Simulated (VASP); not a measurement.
Input of a VASP 6.6.1 run:

The input INCAR:

```
SYSTEM = TaS2
ALGO = Normal
DIPOL = 0.5 0.5 0.500
EDIFF = 1E-6
ENCUT = 400
GGA = PE
GGA_COMPAT = .False.
IDIPOL = 3
ISIF = 2
ISMEAR = 0
IVDW = 12
LASPH = .True.
LCHARG = .False.
LDIPOL = .True.
LREAL = .False.
LWAVE = .False.
NBANDS = 18
NELM = 120
NELMDL = -8
PREC = Accurate
SIGMA = 0.1
```

KPOINTS

```
k-points
0
Gamma
  15 15 1
  0 0 0
```

File POSCAR:

```
TaS2
1.0
    3.2100000000      0.0000000000      0.0000000000
   -1.6050000000      2.7799415461      0.0000000000
    0.0000000000      0.0000000000     32.1803051422
S Ta
2 1
Direct
    0.6666666667      0.3333333333      0.4495654254
    0.3333333333      0.6666666667      0.5504345746
    0.0000000000      0.0000000000      0.5000000000
```

Potentials or basis: VASP PAW PBE potentials, release 64 (S, Ta_pv).

Run with:

```sh
$ cat potpaw_PBE.64/S/POTCAR potpaw_PBE.64/Ta_pv/POTCAR > POTCAR
$ mpirun -np 1 vasp_std > vasp.out
```

Task: What does it give for the dispersion energy per atom?

Result: -0.306 eV.

Task: Predict the band gap on the k mesh.

Result: Zero (an odd number of electrons rules out a gap without spin polarisation).

Forces on the atoms (eV/Å):
```
S    0.000  0.000  0.381
S    0.000  0.000 -0.381
Ta   0.000  0.000  0.000
```

Caveat: spin-orbit coupling is left out, which moves the levels of the heavy elements; an odd number of electrons without spin polarisation forces a metal; a magnetic or distorted state may lie lower.

The PBE+D3(BJ) single point behind this (3 atoms in its input) took 2.2 min (wall time) on one MPI rank of Intel Xeon 8481C. The host was shared with other jobs.
